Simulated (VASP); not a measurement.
# Al (Fd-3m) in VASP: relaxation of cell and atoms with PBEsol

Aim: the relaxation of cell and atoms of Al with PBEsol.

Everything below comes from runs of VASP 6.6.1. Logs are shortened: lines on timing, memory, paths and dates and some standing lists are left out, and cuts for length are marked.

## Step 1: The cell of the first run

It takes space group Fd-3m (No. 227, cubic). Conventional cell: a = 4.990 Å, b = 4.990 Å, c = 4.990 Å, α = 90.00°, β = 90.00°, γ = 90.00°. Al (site symmetry -43m) has 4 Al at 2.16 Å within 2.9 Å.

This isn't the form of Al at room conditions, which is fcc.

## Step 2: Relaxation of cell and atoms, PBEsol, target pressure 63 GPa, at which the enthalpy is minimised

INCAR

```
ALGO = Normal ; EDIFF = 1E-7
EDIFFG = -0.005 ; ENCUT = 500
GGA = PS ; GGA_COMPAT = F
IBRION = 2 ; ISIF = 3
ISMEAR = -1 ; LASPH = T
LCHARG = F ; LREAL = F
LWAVE = F ; NELM = 120
NELMIN = 4 ; NSW = 32
PREC = Accurate ; PSTRESS = 630.0
SIGMA = 0.05
```

KPOINTS

```
k-points
0
Gamma
  14 14 14
```

POSCAR

```
Al
1.0
    0.0000000000      2.4949862046      2.4949862046
    2.4949862046      0.0000000000      2.4949862046
    2.4949862046      2.4949862046      0.0000000000
Al
2
Direct
   -0.1250000000     -0.1250000000     -0.1250000000
    0.1250000000      0.1250000000      0.1250000000
```

Potentials or basis: VASP PAW PBE potentials, release 64 (Al).

Launch:

```console
> cat potpaw_PBE.64/Al/POTCAR > POTCAR
> mpirun -np 1 vasp_std > vasp.out
```

OUTCAR:

```text
EDIFF = 1E-7
   EDIFFG = -0.005
   ENCUT = 500
   GGA = PS
   IBRION = 2
   ISIF = 3
   ISMEAR = -1
   LASPH = T
   LREAL = F
   NELM = 120
   NELMIN = 4
   NSW = 32
   PREC = Accurate
   PSTRESS = 630.0

 ion  position               nearest neighbor table
   1  0.875  0.875  0.875-   2 2.16   2 2.16   2 2.16   2 2.16
   2  0.125  0.125  0.125-   1 2.16   1 2.16   1 2.16   1 2.16

  LATTYP: Found a face centered cubic cell.
 ALAT       =     4.9899724092

  Lattice vectors:

 A1 = (   0.0000000000,   2.4949862046,   2.4949862046)
 A2 = (   2.4949862046,   0.0000000000,   2.4949862046)
 A3 = (   2.4949862046,   2.4949862046,   0.0000000000)

Analysis of symmetry for initial positions (statically):
=====================================================================
 Subroutine PRICEL returns:
 Original cell was already a primitive cell.

 Routine SETGRP: Setting up the symmetry group for a
 face centered cubic supercell.

 Subroutine GETGRP returns: Found 48 space group operations
 (whereof 12 operations were pure point group operations)
 out of a pool of 48 trial point group operations.

The static configuration has the point symmetry D_3d.
 The point group associated with its full space group is O_h .

Analysis of symmetry for dynamics (positions and initial velocities):
=====================================================================
 Subroutine PRICEL returns:
 Original cell was already a primitive cell.

 Routine SETGRP: Setting up the symmetry group for a
 face centered cubic supercell.

 Subroutine GETGRP returns: Found 48 space group operations
 (whereof 12 operations were pure point group operations)
 out of a pool of 48 trial point group operations.

The dynamic configuration has the point symmetry D_3d.
 The point group associated with its full space group is O_h .

 Subroutine INISYM returns: Found 48 space group operations
 (whereof 12 operations are pure point group operations),
 and found     1 'primitive' translations

----------------------------------------------------------------------------------------

                                     Primitive cell

  volume of cell :      31.0624

  direct lattice vectors                    reciprocal lattice vectors
     0.000000000  2.494986205  2.494986205    -0.200401910  0.200401910  0.200401910
     2.494986205  0.000000000  2.494986205     0.200401910 -0.200401910  0.200401910
     2.494986205  2.494986205  0.000000000     0.200401910  0.200401910 -0.200401910

  length of vectors
     3.528443328  3.528443328  3.528443328     0.347106289  0.347106289  0.347106289

  position of ions in fractional coordinates (direct lattice)
     0.875000000  0.875000000  0.875000000
     0.125000000  0.125000000  0.125000000

  ion indices of the primitive-cell ions
   primitive index   ion index
                 1           1
                 2           2

----------------------------------------------------------------------------------------

 KPOINTS: k-points

Automatic generation of k-mesh.
 Grid dimensions read from file:
 generate k-points for:   14   14   14

 Generating k-lattice:

  Cartesian coordinates                     Fractional coordinates (reciprocal lattice)
    -0.014314422  0.014314422  0.014314422     0.071428571  0.000000000  0.000000000
     0.014314422 -0.014314422  0.014314422     0.000000000  0.071428571  0.000000000
     0.014314422  0.014314422 -0.014314422     0.000000000  0.000000000  0.071428571

  Length of vectors
     0.024793306  0.024793306  0.024793306

  Shift w.r.t. Gamma in fractional coordinates (k-lattice)
     0.000000000  0.000000000  0.000000000

 Subroutine IBZKPT returns following result:
 ===========================================

 Found    104 irreducible k-points:

 Following reciprocal coordinates:
            Coordinates               Weight
  0.000000  0.000000  0.000000      1.000000
  0.071429  0.000000  0.000000      8.000000
  0.142857  0.000000  0.000000      8.000000
  0.214286  0.000000  0.000000      8.000000
  0.285714  0.000000  0.000000      8.000000
  0.357143  0.000000  0.000000      8.000000
[... 16 lines left out ...]
  0.214286  0.142857  0.000000     24.000000
  0.285714  0.142857  0.000000     24.000000
 [... further k-points ...]
   k-points           NKPTS =    104   k-points in BZ     NKDIM =    104   number of bands    NBANDS=      7
   number of dos      NEDOS =    301   number of ions     NIONS =      2
   total plane-waves  NPLWV =  21952
   dimension x,y,z NGX =    28 NGY =   28 NGZ =   28
   dimension x,y,z NGXF=    56 NGYF=   56 NGZF=   56
   ions per type =               2
   NGX,Y,Z   is equivalent  to a cutoff of  13.19, 13.19, 13.19 a.u.
   NGXF,Y,Z  is equivalent  to a cutoff of  26.38, 26.38, 26.38 a.u.
 SYSTEM =  unknown system
   PREC   = accura    normal or accurate (medium, high low for compatibility)
   ISTART =      0    job   : 0-new  1-cont  2-samecut
   ICHARG =      2    charge: 1-file 2-atom 10-const
   ISPIN  =      1    spin polarized calculation?
   LNONCOLLINEAR =      F non collinear calculations
   LSORBIT =      F    spin-orbit coupling
   LASPH  =      T    aspherical Exc in radial PAW
   ENCUT  =  500.0 eV  36.75 Ry    6.06 a.u.   6.43  6.43  6.43*2*pi/ulx,y,z
   NELM   =    120;   NELMIN=  4; NELMDL= -5     # of ELM steps
   EDIFF  = 0.1E-06   stopping-criterion for ELM
   LREAL  =      F    real-space projection
   EDIFFG = -.5E-02   stopping-criterion for IOM
   NSW    =     32    number of steps for IOM
   IBRION =      2    ionic relax: 0-MD 1-quasi-New 2-CG
   NFREE  =      1    steps in history (QN), initial steepest desc. (CG)
   ISIF   =      3    stress and relaxation
   ISYM   =      2    0-nonsym 1-usesym 2-fastsym
   POTIM  = 0.5000    time-step for ionic-motion
   TEBEG  =    0.0;   TEEND  =   0.0 temperature during run
   PSTRESS=  630.0 pullay stress
   NELECT =       6.0000    total number of electrons
   NUPDOWN=      -1.0000    fix difference up-down
   EMIN   =  10.00;   EMAX   =-10.00  energy-range for DOS
   EFERMI =   0.00;   METHOD = LEGACY
   ISMEAR =    -1;   SIGMA  =   0.05  broadening in eV -4-tet -1-fermi 0-gaus
   EFERMI_NEDOS =   21; number of points for ismear=-14 and -15
   IALGO  =     38    algorithm
   IMIX   =      4    mixing-type and parameters
     AMIX     =   0.40;   BMIX     =  1.00
     AMIX_MAG =   1.60;   BMIX_MAG =  1.00
  volume/ion in A,a.u.               =      15.53       104.81
  Fermi-wavevector in a.u.,A,eV,Ry     =   0.946340  1.788323 12.184820  0.895559
  Thomas-Fermi vector in A             =   2.074328
   LORBIT       =      0    0 simple, 1 ext, 2 COOP (PROOUT), +10 PAW based schemes
   GGA     = PS    functional components
   LHFCALC =     F    Hartree Fock is set to
   AEXX    =    0.0000 exact exchange contribution
   IVDW    =     0    specifies the selected vdW correction
   LEPSILON=     F    determine dielectric tensor
   LRPA    =     F    only Hartree local field effects (RPA)
 conjugate gradient relaxation of ions
 non-spin polarized calculation
  energy-cutoff  :      500.00
  volume of cell :       31.06
 maximum number of plane-waves:       802
 NGX is ok and might be reduce to    28

--------------------------------------- Ionic step        1  -------------------------------------------

 number of electron       6.0000000 magnetization

 Free energy of the ion-electron system (eV)
  ---------------------------------------------------
  ext. energy  EPLUGINS =         0.00000000
  ---------------------------------------------------
  free energy    TOTEN  =        -3.58834226 eV

  energy without entropy =       -3.57967608  energy(sigma->0) =       -3.58400917

------------------------ aborting loop because EDIFF is reached ----------------------------------------

  FORCE on cell =-STRESS in cart. coord.  units (eV):
  Direction    XX          YY          ZZ          XY          YZ          ZX
  --------------------------------------------------------------------------------------
  -------------------------------------------------------------------------------------
  Total       12.3115951     12.3115951     12.3115951      0.0000000      0.0000000     -0.0000000
  in kB      635.0244745    635.0244745    635.0244745      0.0000000      0.0000000     -0.0000000
  external PRESSURE =       5.0244745 kB  Pullay stress =     630.0000000 kB

 VOLUME and BASIS-vectors are now :
 -----------------------------------------------------------------------------
  energy-cutoff  :      500.00
  volume of cell :       31.06
      direct lattice vectors                 reciprocal lattice vectors
     0.000000000  2.494986205  2.494986205    -0.200401910  0.200401910  0.200401910
     2.494986205  0.000000000  2.494986205     0.200401910 -0.200401910  0.200401910
     2.494986205  2.494986205  0.000000000     0.200401910  0.200401910 -0.200401910
[... 46 lines left out ...]
  FREE ENERGIE OF THE ION-ELECTRON SYSTEM (eV)
  ---------------------------------------------------
  free  energy   TOTEN  =        -3.6742234167 eV

  energy  without entropy=       -3.6655170278  energy(sigma->0) =       -3.66987022

  enthalpy is  TOTEN    =         8.6262613059 eV   P V=       12.3004847225

--------------------------------------- Ionic step        3  -------------------------------------------

 number of electron       6.0000000 magnetization

 Free energy of the ion-electron system (eV)
  ---------------------------------------------------
  ext. energy  EPLUGINS =         0.00000000
  ---------------------------------------------------
  free energy    TOTEN  =        -3.61495118 eV

  energy without entropy =       -3.60627245  energy(sigma->0) =       -3.61061181

 E-fermi :   7.5839     XC(G=0): -10.2871

 val. band max:        7.5788160147   @ k =  -0.2857   0.3571   0.0714
 cond. band min:       7.5960942842   @ k =  -0.4286   0.1429   0.0000
 fundamental gap:      0.0172782695
 Fermi energy:         7.5839412058

 k-point     1 :       0.0000    0.0000    0.0000
  band No.  band energies     occupation
      1      -3.3009      2.00000
      2      10.9937      0.00000
      3      10.9937      0.00000
      4      10.9937      0.00000
      5      12.7057      0.00000
      6      12.7057      0.00000
      7      12.7057      0.00000

 k-point     2 :       0.0714    0.0000    0.0000
  band No.  band energies     occupation
      1      -3.2128      2.00000
      2      10.1166      0.00000
      3      10.8005      0.00000
      4      10.8005      0.00000
      5      12.9864      0.00000
      6      12.9864      0.00000
      7      13.1352      0.00000
[... 201 lines left out ...]
 k-point    23 :       0.2143    0.1429    0.0000
  band No.  band energies     occupation
      1      -2.5110      2.00000
      2       8.1616      0.00002
      3       8.9972      0.00000
      4       9.6664      0.00000
      5      11.7191      0.00000
      6      13.2197      0.00000
      7      15.3910      0.00000

 k-point    24 :       0.2857    0.1429    0.0000
  band No.  band energies     occupation
      1      -2.0195      2.00000
      2       6.5888      2.00000
      3       8.7241      0.00000
      4       9.2626      0.00000
      5      11.7531      0.00000
      6      13.3422      0.00000
      7      15.3399      0.00000

 [... further k-points ...]
[... 5 lines left out ...]
  --------------------------------------------------------------------------------------
  -------------------------------------------------------------------------------------
  Total       12.2418845     12.2418845     12.2418845     -0.0000000      0.0000000      0.0000000
  in kB      630.0616331    630.0616331    630.0616331     -0.0000000      0.0000000      0.0000000
  external PRESSURE =       0.0616331 kB  Pullay stress =     630.0000000 kB

 VOLUME and BASIS-vectors are now :
 -----------------------------------------------------------------------------
  energy-cutoff  :      500.00
  volume of cell :       31.13
      direct lattice vectors                 reciprocal lattice vectors
     0.000000000  2.496789580  2.496789580    -0.200257164  0.200257164  0.200257164
     2.496789580  0.000000000  2.496789580     0.200257164 -0.200257164  0.200257164
     2.496789580  2.496789580  0.000000000     0.200257164  0.200257164 -0.200257164

 POSITION                                       TOTAL-FORCE (eV/Angst)
 -----------------------------------------------------------------------------------
      4.36938      4.36938      4.36938        -0.000000      0.000000     -0.000000
      0.62420      0.62420      0.62420         0.000000     -0.000000      0.000000
 -----------------------------------------------------------------------------------
    total drift:                               -0.000000     -0.000000     -0.000000

  FREE ENERGIE OF THE ION-ELECTRON SYSTEM (eV)
  ---------------------------------------------------
  free  energy   TOTEN  =        -3.6149511766 eV

  energy  without entropy=       -3.6062724500  energy(sigma->0) =       -3.61061181

  enthalpy is  TOTEN    =         8.6257358069 eV   P V=       12.2406869834

 reached required accuracy - stopping structural energy minimisation
```

It took 40 s on 1 thread of Intel Xeon 8481C, shared host; peak memory 0.16 GiB.

Results:

```yaml
Free_energy: -3.6150 eV
Relaxed_volume: 15.56 Å³/atom
Relaxed_cell: a = 3.531 Å, b = 3.531 Å, c = 3.531 Å, α = 60.00°, β = 60.00°, γ = 60.00°
Space_group_after_relaxing_to_0.1_Å: Fd-3m (No. 227)
Energy_change_on_relaxing_the_run_minimises_the_enthalpy: -13.3 meV/atom
Ionic_steps: 3
Pressure_after_relaxing: 63.0 GPa
Band_gap_on_the_k_mesh: zero (bands 3 and 4 overlap by 6.18 eV)
```

The path:
```tsv
step	energy change (eV)	largest force (eV/Å)	pressure (GPa)	volume (Å³)
1	0.0000	0.0000	63.50	31.06
2	-0.0859	0.0000	61.90	31.28
3	-0.0266	0.0000	63.01	31.13
```

Final structure:
```
CELL_PARAMETERS angstrom
0.00000 2.49679 2.49679
2.49679 0.00000 2.49679
2.49679 2.49679 0.00000
ATOMIC_POSITIONS crystal
Al 0.87500 0.87500 0.87500
Al 0.12500 0.12500 0.12500
```

Levels at points of the mesh, in eV from the Fermi level:
```tsv
k point	band 1	band 2	band 3	band 4	band 5	band 6
(0.00, 0.00, 0.00)	-10.88	3.41	3.41	3.41	5.12	5.12
(0.50, 0.00, 0.00)	-7.26	-5.86	2.05	2.05	4.77	4.77
(0.50, 0.50, 0.00)	-5.34	-5.34	-0.59	-0.59	1.83	1.83
```

Caveat: the cell is relaxed towards a set pressure, so the run minimises the enthalpy, not the energy; the PAW data sets were made with another functional, which shifts forces and pressure a little.
